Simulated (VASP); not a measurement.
# CaS (Fm-3m) in VASP: notebook

CaS is run at these levels: PBEsol; tasks: single point.

Program: VASP 6.6.1. These are calculated values, not measurements. Logs are shortened: lines on timing, memory, paths and dates and some standing lists are left out, and cuts for length are marked.

## Step 1: The cell of the first run

Symmetry: Fm-3m, No. 225, cubic system. Conventional cell: a = 5.733 Å, b = 5.733 Å, c = 5.733 Å, α = 90.00°, β = 90.00°, γ = 90.00°. Ca (site symmetry m-3m) has 6 S at 2.87 Å within 3.8 Å. S (site symmetry m-3m) has 6 Ca at 2.87 Å within 3.8 Å.

## Step 2: Single point, PBEsol (23.55 Å³/atom)

Input file INCAR:

```
SYSTEM = CaS
PREC     = Accurate       ! precision mode
ENCUT    = 500            ! plane-wave cutoff, eV
EDIFF    = 1E-6           ! SCF threshold, eV
ISMEAR   = 0              ! smearing method
SIGMA    = 0.05           ! smearing width, eV
LREAL    = .FALSE.        ! projectors in reciprocal space
LASPH    = .TRUE.         ! aspherical terms in the spheres
NELM     = 120            ! most SCF steps
ALGO     = Normal         ! electronic algorithm
ISIF     = 2              ! what is computed and relaxed
LWAVE    = .FALSE.        ! write WAVECAR
LCHARG   = .TRUE.         ! write CHGCAR
GGA      = PS             ! functional
LELF     = .TRUE.         ! ELF
LVHAR    = .TRUE.       
NBANDS   = 15             ! bands
GGA_COMPAT= .FALSE.
```

Input file KPOINTS:

```
Automatic mesh
0
G
  10 10 10
  0 0 0
```

Input file POSCAR:

```
CaS
1.0
    0.0000000000      2.8663977273      2.8663977273
    2.8663977273      0.0000000000      2.8663977273
    2.8663977273      2.8663977273      0.0000000000
Ca S
1 1
Direct
    0.0000000000      0.0000000000      0.0000000000
    0.5000000000      0.5000000000      0.5000000000
```

Potentials or basis: VASP PAW PBE potentials, release 64 (Ca_sv, S).

Started as:

```console
$ cat potpaw_PBE.64/Ca_sv/POTCAR potpaw_PBE.64/S/POTCAR > POTCAR
$ mpirun -np 1 vasp_std > vasp.out
```

OUTCAR:

```text
SYSTEM = CaS
   PREC = Accurate
   ENCUT = 500
   EDIFF = 1E-6
   ISMEAR = 0
   LREAL = .FALSE.
   LASPH = .TRUE.
   NELM = 120
   ISIF = 2
   GGA = PS

 ion  position               nearest neighbor table
   1  0.000  0.000  0.000-   2 2.87   2 2.87   2 2.87   2 2.87   2 2.87   2 2.87
   2  0.500  0.500  0.500-   1 2.87   1 2.87   1 2.87   1 2.87   1 2.87   1 2.87

  LATTYP: Found a face centered cubic cell.
 ALAT       =     5.7327954546

  Lattice vectors:

 A1 = (   0.0000000000,   2.8663977273,   2.8663977273)
 A2 = (   2.8663977273,   0.0000000000,   2.8663977273)
 A3 = (   2.8663977273,   2.8663977273,   0.0000000000)

Analysis of symmetry for initial positions (statically):
=====================================================================
 Subroutine PRICEL returns:
 Original cell was already a primitive cell.

 Routine SETGRP: Setting up the symmetry group for a
 face centered cubic supercell.

 Subroutine GETGRP returns: Found 48 space group operations
 (whereof 48 operations were pure point group operations)
 out of a pool of 48 trial point group operations.

The static configuration has the point symmetry O_h .

Analysis of symmetry for dynamics (positions and initial velocities):
=====================================================================
 Subroutine PRICEL returns:
 Original cell was already a primitive cell.

 Routine SETGRP: Setting up the symmetry group for a
 face centered cubic supercell.

 Subroutine GETGRP returns: Found 48 space group operations
 (whereof 48 operations were pure point group operations)
 out of a pool of 48 trial point group operations.

The dynamic configuration has the point symmetry O_h .

 Subroutine INISYM returns: Found 48 space group operations
 (whereof 48 operations are pure point group operations),
 and found     1 'primitive' translations

----------------------------------------------------------------------------------------

                                     Primitive cell

  volume of cell :      47.1020

  direct lattice vectors                    reciprocal lattice vectors
     0.000000000  2.866397727  2.866397727    -0.174434969  0.174434969  0.174434969
     2.866397727  0.000000000  2.866397727     0.174434969 -0.174434969  0.174434969
     2.866397727  2.866397727  0.000000000     0.174434969  0.174434969 -0.174434969

  length of vectors
     4.053698541  4.053698541  4.053698541     0.302130230  0.302130230  0.302130230

  position of ions in fractional coordinates (direct lattice)
     0.000000000  0.000000000  0.000000000
     0.500000000  0.500000000  0.500000000

  ion indices of the primitive-cell ions
   primitive index   ion index
                 1           1
                 2           2

----------------------------------------------------------------------------------------

 KPOINTS: Automatic mesh

Automatic generation of k-mesh.
 Grid dimensions read from file:
 generate k-points for:   10   10   10

 Generating k-lattice:

  Cartesian coordinates                     Fractional coordinates (reciprocal lattice)
    -0.017443497  0.017443497  0.017443497     0.100000000  0.000000000  0.000000000
     0.017443497 -0.017443497  0.017443497     0.000000000  0.100000000  0.000000000
     0.017443497  0.017443497 -0.017443497     0.000000000  0.000000000  0.100000000

  Length of vectors
     0.030213023  0.030213023  0.030213023

  Shift w.r.t. Gamma in fractional coordinates (k-lattice)
     0.000000000  0.000000000  0.000000000

 Subroutine IBZKPT returns following result:
 ===========================================

 Found     47 irreducible k-points:

 Following reciprocal coordinates:
            Coordinates               Weight
  0.000000  0.000000  0.000000      1.000000
  0.100000  0.000000  0.000000      8.000000
  0.200000  0.000000  0.000000      8.000000
  0.300000  0.000000  0.000000      8.000000
  0.400000  0.000000  0.000000      8.000000
  0.500000  0.000000  0.000000      4.000000
[... 16 lines left out ...]
  0.300000  0.300000  0.000000      6.000000
  0.400000  0.300000  0.000000     24.000000
 [... further k-points ...]
   k-points           NKPTS =     47   k-points in BZ     NKDIM =     47   number of bands    NBANDS=     15
   number of dos      NEDOS =    301   number of ions     NIONS =      2
   total plane-waves  NPLWV =  27000
   dimension x,y,z NGX =    30 NGY =   30 NGZ =   30
   dimension x,y,z NGXF=    60 NGYF=   60 NGZF=   60
   ions per type =               1   1
   NGX,Y,Z   is equivalent  to a cutoff of  12.30, 12.30, 12.30 a.u.
   NGXF,Y,Z  is equivalent  to a cutoff of  24.61, 24.61, 24.61 a.u.
 SYSTEM =  CaS
   PREC   = accura    normal or accurate (medium, high low for compatibility)
   ISTART =      0    job   : 0-new  1-cont  2-samecut
   ICHARG =      2    charge: 1-file 2-atom 10-const
   ISPIN  =      1    spin polarized calculation?
   LNONCOLLINEAR =      F non collinear calculations
   LSORBIT =      F    spin-orbit coupling
   LASPH  =      T    aspherical Exc in radial PAW
   ENCUT  =  500.0 eV  36.75 Ry    6.06 a.u.   7.39  7.39  7.39*2*pi/ulx,y,z
   NELM   =    120;   NELMIN=  2; NELMDL= -5     # of ELM steps
   EDIFF  = 0.1E-05   stopping-criterion for ELM
   LREAL  =      F    real-space projection
   EDIFFG = 0.1E-04   stopping-criterion for IOM
   NSW    =      0    number of steps for IOM
   IBRION =     -1    ionic relax: 0-MD 1-quasi-New 2-CG
   NFREE  =      0    steps in history (QN), initial steepest desc. (CG)
   ISIF   =      2    stress and relaxation
   ISYM   =      2    0-nonsym 1-usesym 2-fastsym
   POTIM  = 0.5000    time-step for ionic-motion
   TEBEG  =    0.0;   TEEND  =   0.0 temperature during run
   PSTRESS=    0.0 pullay stress
   NELECT =      16.0000    total number of electrons
   NUPDOWN=      -1.0000    fix difference up-down
   EMIN   =  10.00;   EMAX   =-10.00  energy-range for DOS
   EFERMI =   0.00;   METHOD = LEGACY
   ISMEAR =     0;   SIGMA  =   0.05  broadening in eV -4-tet -1-fermi 0-gaus
   EFERMI_NEDOS =   21; number of points for ismear=-14 and -15
   IALGO  =     38    algorithm
   IMIX   =      4    mixing-type and parameters
     AMIX     =   0.40;   BMIX     =  1.00
     AMIX_MAG =   1.60;   BMIX_MAG =  1.00
  volume/ion in A,a.u.               =      23.55       158.93
  Fermi-wavevector in a.u.,A,eV,Ry     =   1.142269  2.158575 17.752588  1.304778
  Thomas-Fermi vector in A             =   2.278967
   LORBIT       =      0    0 simple, 1 ext, 2 COOP (PROOUT), +10 PAW based schemes
   GGA     = PS    functional components
   LHFCALC =     F    Hartree Fock is set to
   AEXX    =    0.0000 exact exchange contribution
   IVDW    =     0    specifies the selected vdW correction
   LEPSILON=     F    determine dielectric tensor
   LRPA    =     F    only Hartree local field effects (RPA)
 non-spin polarized calculation
 Gauss-broadening in eV      SIGMA  =   0.05
  energy-cutoff  :      500.00
  volume of cell :       47.10
 maximum number of plane-waves:      1243
 NGX is ok and might be reduce to    30
   NGX = 15   NGY = 15   NGZ = 15

 number of electron      16.0000003 magnetization

 Free energy of the ion-electron system (eV)
  ---------------------------------------------------
  ext. energy  EPLUGINS =         0.00000000
  ---------------------------------------------------
  free energy    TOTEN  =       -10.89673600 eV

  energy without entropy =      -10.89673600  energy(sigma->0) =      -10.89673600

 E-fermi :   2.7164     XC(G=0):  -9.4199

 val. band max:        2.5090188687   @ k =   0.0000   0.0000   0.0000
 cond. band min:       4.7886029651   @ k =   0.5000   0.5000   0.0000
 fundamental gap:      2.2795840964
 Fermi energy:         2.7163883830

 k-point     1 :       0.0000    0.0000    0.0000
  band No.  band energies     occupation
      1     -36.5540      2.00000
      2     -17.6129      2.00000
      3     -17.6129      2.00000
      4     -17.6129      2.00000
      5      -8.7556      2.00000
      6       2.5090      2.00000
      7       2.5090      2.00000
      8       2.5090      2.00000
      9       6.3571      0.00000
     10       6.6005      0.00000
     11       6.6005      0.00000
     12       6.6005      0.00000
     13       7.2112      0.00000
     14       7.2112      0.00000
     15      13.0999      0.00000

 k-point     2 :       0.1000    0.0000    0.0000
  band No.  band energies     occupation
      1     -36.5530      2.00000
      2     -17.6284      2.00000
      3     -17.6141      2.00000
      4     -17.6141      2.00000
      5      -8.6875      2.00000
      6       2.0498      2.00000
      7       2.3613      2.00000
      8       2.3613      2.00000
      9       6.5357      0.00000
     10       6.7493      0.00000
     11       6.7493      0.00000
     12       6.9410      0.00000
     13       7.4703      0.00000
     14       7.4703      0.00000
     15      13.2533      0.00000

 k-point     3 :       0.2000    0.0000    0.0000
  band No.  band energies     occupation
      1     -36.5504      2.00000
      2     -17.6689      2.00000
      3     -17.6173      2.00000
      4     -17.6173      2.00000
      5      -8.5034      2.00000
      6       1.1367      2.00000
      7       2.0293      2.00000
      8       2.0293      2.00000
      9       6.5861      0.00000
     10       7.1375      0.00000
     11       7.1375      0.00000
     12       8.0095      0.00000
     13       8.1629      0.00000
     14       8.1629      0.00000
     15      12.9955      0.00000
[... 343 lines left out ...]
 k-point    23 :       0.3000    0.3000    0.0000
  band No.  band energies     occupation
      1     -36.5448      2.00000
      2     -17.6989      2.00000
      3     -17.6432      2.00000
      4     -17.6432      2.00000
      5      -8.2647      2.00000
      6       0.3242      2.00000
      7       1.8733      2.00000
      8       1.8733      2.00000
      9       5.2842      0.00000
     10       7.7371      0.00000
     11       7.7813      0.00000
     12       8.7203      0.00000
     13       8.7203      0.00000
     14      11.0540      0.00000
     15      11.5850      0.00000

 k-point    24 :       0.4000    0.3000    0.0000
  band No.  band energies     occupation
      1     -36.5427      2.00000
      2     -17.7154      2.00000
      3     -17.6522      2.00000
      4     -17.6481      2.00000
      5      -8.1745      2.00000
      6       0.2048      2.00000
      7       1.5912      2.00000
      8       1.7428      2.00000
      9       5.3290      0.00000
     10       8.0298      0.00000
     11       8.2708      0.00000
     12       8.9680      0.00000
     13       8.9852      0.00000
     14      10.1685      0.00000
     15      11.8036      0.00000

 [... further k-points ...]
[... 5 lines left out ...]
  --------------------------------------------------------------------------------------
  -------------------------------------------------------------------------------------
  Total       -0.8101401     -0.8101401     -0.8101401      0.0000000     -0.0000000      0.0000000
  in kB      -27.5569629    -27.5569629    -27.5569629      0.0000000     -0.0000000      0.0000000
  external PRESSURE =     -27.5569629 kB  Pullay stress =       0.0000000 kB

 VOLUME and BASIS-vectors are now :
 -----------------------------------------------------------------------------
  energy-cutoff  :      500.00
  volume of cell :       47.10
      direct lattice vectors                 reciprocal lattice vectors
     0.000000000  2.866397727  2.866397727    -0.174434969  0.174434969  0.174434969
     2.866397727  0.000000000  2.866397727     0.174434969 -0.174434969  0.174434969
     2.866397727  2.866397727  0.000000000     0.174434969  0.174434969 -0.174434969

 POSITION                                       TOTAL-FORCE (eV/Angst)
 -----------------------------------------------------------------------------------
      0.00000      0.00000      0.00000        -0.000000      0.000000     -0.000000
      2.86640      2.86640      2.86640         0.000000     -0.000000      0.000000
 -----------------------------------------------------------------------------------
    total drift:                               -0.000000      0.000000      0.000000

  FREE ENERGIE OF THE ION-ELECTRON SYSTEM (eV)
  ---------------------------------------------------
  free  energy   TOTEN  =       -10.8967359972 eV

  energy  without entropy=      -10.8967359972  energy(sigma->0) =      -10.89673600
```

Wall time 42 s (1 thread of Intel Xeon Platinum 8375C at 2.90GHz (Ice Lake), shared host); peak memory 0.18 GiB.

Results:

| Item | Value |
| --- | --- |
| Free energy | -10.8967 eV |
| Pressure | -2.8 GPa |
| Band gap on the k mesh | 2.28 eV (least direct gap 3.09 eV) |

Levels at points of the mesh, in eV from the valence-band top:
| k point | band 4 | band 5 | band 6 | band 7 | band 8 | band 9 | band 10 | band 11 | band 12 | band 13 |
| --- | --- | --- | --- | --- | --- | --- | --- | --- | --- | --- |
| (0.00, 0.00, 0.00) | -20.12 | -11.26 | 0.00 | 0.00 | 0.00 | 3.85 | 4.09 | 4.09 | 4.09 | 4.70 |
| (0.50, 0.00, 0.00) | -20.13 | -10.48 | -3.09 | -1.14 | -1.14 | 5.01 | 5.95 | 6.10 | 6.10 | 8.03 |
| (0.50, 0.50, 0.00) | -20.17 | -10.65 | -2.28 | -0.81 | -0.81 | 2.28 | 5.54 | 5.79 | 6.66 | 6.70 |

Caveat: the PAW data sets were made with another functional, which shifts forces and pressure a little.

## Step 3: Single point, PBEsol (24.15 Å³/atom)

This run uses another cell than the first one, of 24.15 Å³/atom.

Input file INCAR:

```
ALGO     = Normal         # electronic algorithm
EDIFF    = 1E-6           # SCF threshold, eV
ENCUT    = 500            # plane-wave cutoff, eV
GGA      = PS             # functional
GGA_COMPAT= False        
ISIF     = 2              # what is computed and relaxed
ISMEAR   = 0              # smearing method
LASPH    = True           # aspherical terms in the spheres
LCHARG   = False          # write CHGCAR
LREAL    = False          # projectors in reciprocal space
LWAVE    = False          # write WAVECAR
NBANDS   = 15             # bands
NELM     = 120            # most SCF steps
PREC     = Accurate       # precision mode
SIGMA    = 0.05           # smearing width, eV
```

Input file KPOINTS:

```
k-points
0
Gamma
  10 10 10
```

Input file POSCAR:

```
CaS
1.0
    0.0000000000      2.8903763434      2.8903763434
    2.8903763434      0.0000000000      2.8903763434
    2.8903763434      2.8903763434      0.0000000000
Ca S
1 1
Direct
    0.0000000000      0.0000000000      0.0000000000
    0.5000000000      0.5000000000      0.5000000000
```

Potentials or basis: VASP PAW PBE potentials, release 64 (Ca_sv, S).

Started as:

```console
$ cat potpaw_PBE.64/Ca_sv/POTCAR potpaw_PBE.64/S/POTCAR > POTCAR
$ mpirun -np 1 vasp_std > vasp.out
```

Wall time 38 s (1 thread of Intel Xeon Platinum 8375C at 2.90GHz (Ice Lake), shared host); peak memory 0.18 GiB.

The run converged. Its results:

```yaml
Free_energy: -10.8722 eV
Pressure: -3.9 GPa
Band_gap_on_the_k_mesh: 2.33 eV (least direct gap 3.12 eV)
```

Levels at points of the mesh, in eV from the valence-band top:
```tsv
k point	band 5	band 6	band 7	band 8	band 9	band 10	band 11	band 12
(0.00, 0.00, 0.00)	-11.19	0.00	0.00	0.00	3.70	4.09	4.09	4.09
(0.50, 0.00, 0.00)	-10.45	-3.00	-1.09	-1.09	4.96	5.87	6.03	6.03
(0.50, 0.50, 0.00)	-10.60	-2.23	-0.79	-0.79	2.33	5.49	5.67	6.54
```

Caveat: the cell stands under tension; the PAW data sets were made with another functional, which shifts forces and pressure a little.
